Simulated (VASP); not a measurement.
# WC (I4/mmm) in VASP: single point with PBEsol

Aim: the single point of WC with PBEsol.

Program: VASP 6.6.1. These are calculated values, not measurements. Logs are shortened: lines on timing, memory, paths and dates and some standing lists are left out, and cuts for length are marked.

### 1 The cell of the first run

It takes space group I4/mmm (No. 139, tetragonal). The conventional cell has a = 3.073 Å, b = 3.073 Å, c = 4.172 Å, α = 90.00°, β = 90.00°, γ = 90.00°. Within 2.8 Å of W (site symmetry 4/mmm) lie 6 C at 2.09 to 2.17 Å. Within 2.8 Å of C (site symmetry 4/mmm) lie 6 W at 2.09 to 2.17 Å.

### 2 Single point, PBEsol (strain -0.0400 x Voigt [1, 0, 0, 0, 0, 0])

Contents of INCAR:

```
SYSTEM = WC
ALGO     = Normal         ! electronic algorithm
EDIFF    = 1E-6           ! SCF threshold, eV
ENCUT    = 1300           ! plane-wave cutoff, eV
GGA      = PS             ! functional
GGA_COMPAT= .False.      
ISIF     = 2              ! what is computed and relaxed
ISMEAR   = 0              ! smearing method
LASPH    = .True.         ! aspherical terms in the spheres
LCHARG   = .False.        ! write CHGCAR
LREAL    = .False.        ! projectors in reciprocal space
LWAVE    = .False.        ! write WAVECAR
NBANDS   = 16             ! bands
NELM     = 120            ! most SCF steps
PREC     = Accurate       ! precision mode
SIGMA    = 0.15           ! smearing width, eV
```

Contents of KPOINTS:

```
k-points
0
Gamma
  24 24 24
  0 0 0
```

Contents of POSCAR:

```
WC
1.0
    0.0000000000      2.1726853743      2.1726853743
    2.0857779593      0.0000000000      2.1726853743
    2.0857779593      2.1726853743      0.0000000000
W C
1 1
Direct
    0.0000000000      0.0000000000      0.0000000000
    0.5000000000      0.5000000000      0.5000000000
```

Potentials or basis: VASP PAW PBE potentials, release 64 (W_sv, C_h).

Started as:

```
$ cat potpaw_PBE.64/W_sv/POTCAR potpaw_PBE.64/C_h/POTCAR > POTCAR
$ mpirun -np 1 vasp_std > vasp.out
```

OUTCAR:

```text
SYSTEM = WC
   EDIFF = 1E-6
   ENCUT = 1300
   GGA = PS
   ISIF = 2
   ISMEAR = 0
   LASPH = .True.
   LREAL = .False.
   NELM = 120
   PREC = Accurate

 ion  position               nearest neighbor table
   1  0.000  0.000  0.000-   2 2.09   2 2.09   2 2.17   2 2.17   2 2.17   2 2.17
   2  0.500  0.500  0.500-   1 2.09   1 2.09   1 2.17   1 2.17   1 2.17   1 2.17

  LATTYP: Found a body centered tetragonal cell.
 ALAT       =     3.0726411231
 C/A-ratio  =     1.3576450199

  Lattice vectors:

 A1 = (  -2.0857779593,   0.0000000000,  -2.1726853743)
 A2 = (  -2.0857779593,   0.0000000000,   2.1726853743)
 A3 = (   2.0857779593,   2.1726853743,   0.0000000000)

Analysis of symmetry for initial positions (statically):
=====================================================================
 Subroutine PRICEL returns:
 Original cell was already a primitive cell.

 Routine SETGRP: Setting up the symmetry group for a
 body centered tetragonal supercell.

 Subroutine GETGRP returns: Found 16 space group operations
 (whereof 16 operations were pure point group operations)
 out of a pool of 16 trial point group operations.

The static configuration has the point symmetry D_4h.

Analysis of symmetry for dynamics (positions and initial velocities):
=====================================================================
 Subroutine PRICEL returns:
 Original cell was already a primitive cell.

 Routine SETGRP: Setting up the symmetry group for a
 body centered tetragonal supercell.

 Subroutine GETGRP returns: Found 16 space group operations
 (whereof 16 operations were pure point group operations)
 out of a pool of 16 trial point group operations.

The dynamic configuration has the point symmetry D_4h.

 Subroutine INISYM returns: Found 16 space group operations
 (whereof 16 operations are pure point group operations),
 and found     1 'primitive' translations

----------------------------------------------------------------------------------------

                                     Primitive cell

  volume of cell :      19.6921

  direct lattice vectors                    reciprocal lattice vectors
     0.000000000  2.172685374  2.172685374    -0.239718709  0.230129961  0.230129961
     2.085777959  0.000000000  2.172685374     0.239718709 -0.230129961  0.230129961
     2.085777959  2.172685374  0.000000000     0.239718709  0.230129961 -0.230129961

  length of vectors
     3.072641123  3.011815305  3.011815305     0.404208680  0.404208680  0.404208680

  position of ions in fractional coordinates (direct lattice)
     0.000000000  0.000000000  0.000000000
     0.500000000  0.500000000  0.500000000

  ion indices of the primitive-cell ions
   primitive index   ion index
                 1           1
                 2           2

----------------------------------------------------------------------------------------

 KPOINTS: k-points

Automatic generation of k-mesh.
 Grid dimensions read from file:
 generate k-points for:   24   24   24

 Generating k-lattice:

  Cartesian coordinates                     Fractional coordinates (reciprocal lattice)
    -0.009988280  0.009588748  0.009588748     0.041666667  0.000000000  0.000000000
     0.009988280 -0.009588748  0.009588748     0.000000000  0.041666667 -0.000000000
     0.009988280  0.009588748 -0.009588748     0.000000000 -0.000000000  0.041666667

  Length of vectors
     0.016842028  0.016842028  0.016842028

  Shift w.r.t. Gamma in fractional coordinates (k-lattice)
     0.000000000  0.000000000  0.000000000

 Subroutine IBZKPT returns following result:
 ===========================================

 Found   1063 irreducible k-points:

 Following reciprocal coordinates:
            Coordinates               Weight
  0.000000  0.000000  0.000000      1.000000
  0.041667  0.000000  0.000000      8.000000
  0.083333  0.000000  0.000000      8.000000
  0.125000  0.000000  0.000000      8.000000
  0.166667  0.000000  0.000000      8.000000
  0.208333  0.000000  0.000000      8.000000
[... 16 lines left out ...]
  0.416667  0.041667 -0.000000     16.000000
  0.458333  0.041667  0.000000     16.000000
 [... further k-points ...]
   k-points           NKPTS =   1063   k-points in BZ     NKDIM =   1063   number of bands    NBANDS=     16
   number of dos      NEDOS =    301   number of ions     NIONS =      2
   total plane-waves  NPLWV =  46656
   dimension x,y,z NGX =    36 NGY =   36 NGZ =   36
   dimension x,y,z NGXF=    72 NGYF=   72 NGZF=   72
   ions per type =               1   1
   NGX,Y,Z   is equivalent  to a cutoff of  19.48, 19.87, 19.87 a.u.
   NGXF,Y,Z  is equivalent  to a cutoff of  38.96, 39.74, 39.74 a.u.
 SYSTEM =  WC
   PREC   = accura    normal or accurate (medium, high low for compatibility)
   ISTART =      0    job   : 0-new  1-cont  2-samecut
   ICHARG =      2    charge: 1-file 2-atom 10-const
   ISPIN  =      1    spin polarized calculation?
   LNONCOLLINEAR =      F non collinear calculations
   LSORBIT =      F    spin-orbit coupling
   LASPH  =      T    aspherical Exc in radial PAW
   ENCUT  = 1300.0 eV  95.55 Ry    9.77 a.u.   9.03  8.85  8.85*2*pi/ulx,y,z
   NELM   =    120;   NELMIN=  2; NELMDL= -5     # of ELM steps
   EDIFF  = 0.1E-05   stopping-criterion for ELM
   LREAL  =      F    real-space projection
   EDIFFG = 0.1E-04   stopping-criterion for IOM
   NSW    =      0    number of steps for IOM
   IBRION =     -1    ionic relax: 0-MD 1-quasi-New 2-CG
   NFREE  =      0    steps in history (QN), initial steepest desc. (CG)
   ISIF   =      2    stress and relaxation
   ISYM   =      2    0-nonsym 1-usesym 2-fastsym
   POTIM  = 0.5000    time-step for ionic-motion
   TEBEG  =    0.0;   TEEND  =   0.0 temperature during run
   PSTRESS=    0.0 pullay stress
   NELECT =      18.0000    total number of electrons
   NUPDOWN=      -1.0000    fix difference up-down
   EMIN   =  10.00;   EMAX   =-10.00  energy-range for DOS
   EFERMI =   0.00;   METHOD = LEGACY
   ISMEAR =     0;   SIGMA  =   0.15  broadening in eV -4-tet -1-fermi 0-gaus
   EFERMI_NEDOS =   21; number of points for ismear=-14 and -15
   IALGO  =     38    algorithm
   IMIX   =      4    mixing-type and parameters
     AMIX     =   0.40;   BMIX     =  1.00
     AMIX_MAG =   1.60;   BMIX_MAG =  1.00
  volume/ion in A,a.u.               =       9.85        66.44
  Fermi-wavevector in a.u.,A,eV,Ry     =   1.588797  3.002391 34.344859  2.524276
  Thomas-Fermi vector in A             =   2.687745
   LORBIT       =      0    0 simple, 1 ext, 2 COOP (PROOUT), +10 PAW based schemes
   GGA     = PS    functional components
   LHFCALC =     F    Hartree Fock is set to
   AEXX    =    0.0000 exact exchange contribution
   IVDW    =     0    specifies the selected vdW correction
   LEPSILON=     F    determine dielectric tensor
   LRPA    =     F    only Hartree local field effects (RPA)
 non-spin polarized calculation
 Gauss-broadening in eV      SIGMA  =   0.15
  energy-cutoff  :     1300.00
  volume of cell :       19.69
 maximum number of plane-waves:      2113
   NGX = 19   NGY = 17   NGZ = 17

 number of electron      18.0000000 magnetization

 Free energy of the ion-electron system (eV)
  ---------------------------------------------------
  ext. energy  EPLUGINS =         0.00000000
  ---------------------------------------------------
  free energy    TOTEN  =       -22.90576692 eV

  energy without entropy =      -22.89601641  energy(sigma->0) =      -22.90089166

 E-fermi :  13.6540     XC(G=0): -14.2622

 val. band max:       13.6535158083   @ k =   0.2500   0.2917   0.0417
 cond. band min:      13.6568567793   @ k =  -0.3750   0.0833   0.0833
 fundamental gap:      0.0033409710
 Fermi energy:        13.6539765149

 k-point     1 :       0.0000    0.0000    0.0000
  band No.  band energies     occupation
      1     -61.6516      2.00000
      2     -25.6569      2.00000
      3     -25.6373      2.00000
      4     -25.6373      2.00000
      5      -2.7216      2.00000
      6      10.4718      2.00000
[... 8 lines left out ...]
     15      23.2338      0.00000
     16      37.3933      0.00000

 k-point     2 :       0.0417    0.0000    0.0000
  band No.  band energies     occupation
      1     -61.6507      2.00000
      2     -25.6648      2.00000
      3     -25.6442      2.00000
      4     -25.6392      2.00000
      5      -2.6673      2.00000
      6      10.3354      2.00000
[... 8 lines left out ...]
     15      23.3638      0.00000
     16      36.9172      0.00000

 k-point     3 :       0.0833    0.0000    0.0000
  band No.  band energies     occupation
      1     -61.6481      2.00000
      2     -25.7009      2.00000
      3     -25.6515      2.00000
      4     -25.6446      2.00000
      5      -2.5061      2.00000
      6       9.9010      2.00000
[... 8 lines left out ...]
     15      23.7411      0.00000
     16      35.7091      0.00000

 k-point     4 :       0.1250    0.0000    0.0000
  band No.  band energies     occupation
      1     -61.6440      2.00000
      2     -25.7636      2.00000
      3     -25.6571      2.00000
      4     -25.6532      2.00000
      5      -2.2437      2.00000
      6       9.2715      2.00000
[... 8 lines left out ...]
     15      24.3237      0.00000
     16      34.2769      0.00000

 k-point     5 :       0.1667    0.0000    0.0000
  band No.  band energies     occupation
      1     -61.6386      2.00000
      2     -25.8455      2.00000
      3     -25.6644      2.00000
      4     -25.6633      2.00000
      5      -1.8889      2.00000
      6       8.5590      2.00000
[... 8 lines left out ...]
     15      25.0333      0.00000
     16      32.9389      0.00000

 k-point     6 :       0.2083    0.0000    0.0000
  band No.  band energies     occupation
      1     -61.6323      2.00000
      2     -25.9397      2.00000
      3     -25.6774      2.00000
      4     -25.6704      2.00000
      5      -1.4531      2.00000
      6       7.8184      2.00000
[... 8 lines left out ...]
     15      25.7450      0.00000
     16      31.9272      0.00000

 k-point     7 :       0.2500    0.0000    0.0000
  band No.  band energies     occupation
      1     -61.6255      2.00000
      2     -26.0394      2.00000
      3     -25.6914      2.00000
      4     -25.6778      2.00000
      5      -0.9498      2.00000
      6       7.0755      2.00000
[... 8 lines left out ...]
     15      26.3274      0.00000
     16      31.3272      0.00000

 k-point     8 :       0.2917    0.0000    0.0000
  band No.  band energies     occupation
      1     -61.6187      2.00000
      2     -26.1376      2.00000
      3     -25.7052      2.00000
      4     -25.6852      2.00000
      5      -0.3933      2.00000
      6       6.3426      2.00000
[... 8 lines left out ...]
     15      26.7953      0.00000
     16      29.9895      0.00000

 k-point     9 :       0.3333   -0.0000   -0.0000
  band No.  band energies     occupation
      1     -61.6123      2.00000
      2     -26.2278      2.00000
      3     -25.7181      2.00000
      4     -25.6920      2.00000
      5       0.2018      2.00000
      6       5.6258      2.00000
[... 8 lines left out ...]
     15      27.2678      0.00000
     16      28.6388      0.00000
[... 172 lines left out ...]
 k-point    19 :       0.2500    0.0417   -0.0000
  band No.  band energies     occupation
      1     -61.6274      2.00000
      2     -26.0033      2.00000
      3     -25.6912      2.00000
      4     -25.6816      2.00000
      5      -1.1114      2.00000
      6       7.2188      2.00000
[... 8 lines left out ...]
     15      26.2019      0.00000
     16      30.9463      0.00000

 k-point    20 :       0.2917    0.0417   -0.0000
  band No.  band energies     occupation
      1     -61.6206      2.00000
      2     -26.1015      2.00000
      3     -25.7033      2.00000
      4     -25.6911      2.00000
      5      -0.5790      2.00000
      6       6.5117      2.00000
[... 8 lines left out ...]
     15      26.6525      0.00000
     16      30.2780      0.00000

 k-point    21 :       0.3333    0.0417   -0.0000
  band No.  band energies     occupation
      1     -61.6141      2.00000
      2     -26.1942      2.00000
      3     -25.7162      2.00000
      4     -25.6989      2.00000
      5      -0.0037      2.00000
      6       5.8181      2.00000
[... 8 lines left out ...]
     15      27.0628      0.00000
     16      29.0320      0.00000

 k-point    22 :       0.3750    0.0417   -0.0000
  band No.  band energies     occupation
      1     -61.6083      2.00000
      2     -26.2752      2.00000
      3     -25.7283      2.00000
      4     -25.7050      2.00000
      5       0.5997      2.00000
      6       5.1405      2.00000
[... 8 lines left out ...]
     15      27.4345      0.00000
     16      27.8719      0.00000

 k-point    23 :       0.4167    0.0417   -0.0000
  band No.  band energies     occupation
      1     -61.6037      2.00000
      2     -26.3397      2.00000
      3     -25.7386      2.00000
      4     -25.7091      2.00000
      5       1.2156      2.00000
      6       4.4828      2.00000
[... 8 lines left out ...]
     15      26.8566      0.00000
     16      27.1928      0.00000

 k-point    24 :       0.4583    0.0417    0.0000
  band No.  band energies     occupation
      1     -61.6005      2.00000
      2     -26.3837      2.00000
      3     -25.7464      2.00000
      4     -25.7112      2.00000
      5       1.8196      2.00000
      6       3.8590      2.00000
[... 8 lines left out ...]
     15      26.0823      0.00000
     16      26.6162      0.00000

 [... further k-points ...]
[... 5 lines left out ...]
  --------------------------------------------------------------------------------------
  -------------------------------------------------------------------------------------
  Total        5.2190514      1.1102095      1.1102095     -0.0000000      0.0000000      0.0000000
  in kB      424.6297338     90.3282832     90.3282832     -0.0000000      0.0000000      0.0000000
  external PRESSURE =     201.7621001 kB  Pullay stress =       0.0000000 kB

 VOLUME and BASIS-vectors are now :
 -----------------------------------------------------------------------------
  energy-cutoff  :     1300.00
  volume of cell :       19.69
      direct lattice vectors                 reciprocal lattice vectors
     0.000000000  2.172685374  2.172685374    -0.239718709  0.230129961  0.230129961
     2.085777959  0.000000000  2.172685374     0.239718709 -0.230129961  0.230129961
     2.085777959  2.172685374  0.000000000     0.239718709  0.230129961 -0.230129961

 POSITION                                       TOTAL-FORCE (eV/Angst)
 -----------------------------------------------------------------------------------
      0.00000      0.00000      0.00000         0.000000      0.000000     -0.000000
      2.08578      2.17269      2.17269         0.000000     -0.000000      0.000000
 -----------------------------------------------------------------------------------
    total drift:                               -0.000000      0.000000      0.000000

  FREE ENERGIE OF THE ION-ELECTRON SYSTEM (eV)
  ---------------------------------------------------
  free  energy   TOTEN  =       -22.9057669174 eV

  energy  without entropy=      -22.8960164067  energy(sigma->0) =      -22.90089166
```

Run time: 11 min. Hardware: 1 thread of AMD EPYC 9R45 (Zen 5), shared host; peak memory 1.2 GiB.

Results:

```yaml
Free_energy: -22.9058 eV
Pressure: 20.2 GPa
Band_gap_on_the_k_mesh: zero (bands 9 and 10 overlap by 3.24 eV)
```

Levels at points of the mesh, in eV from the Fermi level:
```
           k point  band 5  band 6  band 7  band 8  band 9  band 10  band 11  band 12  band 13  band 14
(0.00, 0.00, 0.00)  -16.38   -3.18   -3.18   -2.64   -1.29    -1.24    -1.24    -0.98    -0.85     7.47
(0.50, 0.00, 0.00)  -11.23  -10.41   -7.13   -7.05    1.04     1.41     2.68     5.00     9.08    10.02
(0.50, 0.50, 0.00)  -14.15   -6.30   -5.90   -2.56   -2.37     0.92     2.34     2.80     5.92     8.47
(0.00, 0.50, 0.50)  -14.08   -6.35   -5.35   -2.78   -2.78     1.06     2.58     2.58     6.57     8.08
```

Caveat: the cell differs from its parent crystal (strain -0.0400 x Voigt [1, 0, 0, 0, 0, 0]); the stress differs along the axes, from 9 to 42 GPa; the PAW data sets were made with another functional, which shifts forces and pressure a little; spin-orbit coupling is left out, which moves the levels of the heavy elements.
